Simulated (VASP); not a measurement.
CoSi: single point with PBE

CoSi:

```
CELL_PARAMETERS angstrom
3.64471 0.00000 0.00000
0.00000 3.64471 0.00000
0.00000 0.00000 3.27883
ATOMIC_POSITIONS crystal
Co 0.50000 0.00000 0.94472
Co 0.00000 0.50000 0.05528
Si 0.00000 0.00000 0.50000
Si 0.50000 0.50000 0.50000
```

The cell was built from a structure type or drawn by symmetry, and may not be a known phase.

```json
{"Program": "VASP 6.6.1", "Task": "single point", "Functional": "PBE", "Potentials or basis": "VASP PAW PBE potentials, release 64 (Co, Si)", "Cutoff": "600 eV", "k mesh": "12 × 12 × 14", "Occupations": "gaussian, width 0.1 eV", "Spin": "no spin polarisation", "Dipole correction": "no", "Further INCAR settings": "ALGO = Normal; EDIFF = 1e-06; NBANDS = 21"}
```

| Quantity | Value |
| --- | --- |
| Pressure | -0.2 GPa |
| Largest force | 0.014 eV/Å |
| Band gap on the k mesh | zero (bands 13 and 14 overlap by 2.47 eV) |

Forces on the atoms (eV/Å):
```
Co   0.000  0.000  0.014
Co   0.000  0.000 -0.014
Si   0.000  0.000  0.000
Si   0.000  0.000  0.000
```

Stress tensor (GPa, compression positive):
```
-0.10  0.00  0.00
 0.00 -0.10  0.00
 0.00  0.00 -0.29
```

Levels at points of the mesh, in eV from the Fermi level:
```
           k point  band 10  band 11  band 12  band 13  band 14  band 15  band 16  band 17
(0.00, 0.00, 0.00)    -1.29    -1.29    -1.12    -0.87    -0.10     2.12     3.44     4.85
(0.50, 0.00, 0.00)    -2.14    -1.68    -1.68     1.03     1.03     2.80     2.80     3.29
(0.50, 0.50, 0.00)    -1.75    -1.34    -1.34     0.18     0.18     5.77     5.77     5.84
(0.00, 0.00, 0.50)    -1.38    -1.02    -0.19     0.36     1.20     2.24     2.24     2.63
(0.50, 0.00, 0.50)    -1.67    -1.56    -1.56    -0.93    -0.93     3.28     3.28     3.41
(0.50, 0.50, 0.50)    -1.65    -1.44    -1.44    -1.12    -1.12     1.11     1.11     2.01
```

It took 2.6 min on 1 thread of Intel(R) Xeon(R) Platinum 8488C (Sapphire Rapids), with other jobs on the host, peak memory 0.34 GiB.

Caveat: the run has no spin polarisation. Spin polarisation is off, so any magnetic state and its effect on volume and gap are missing.
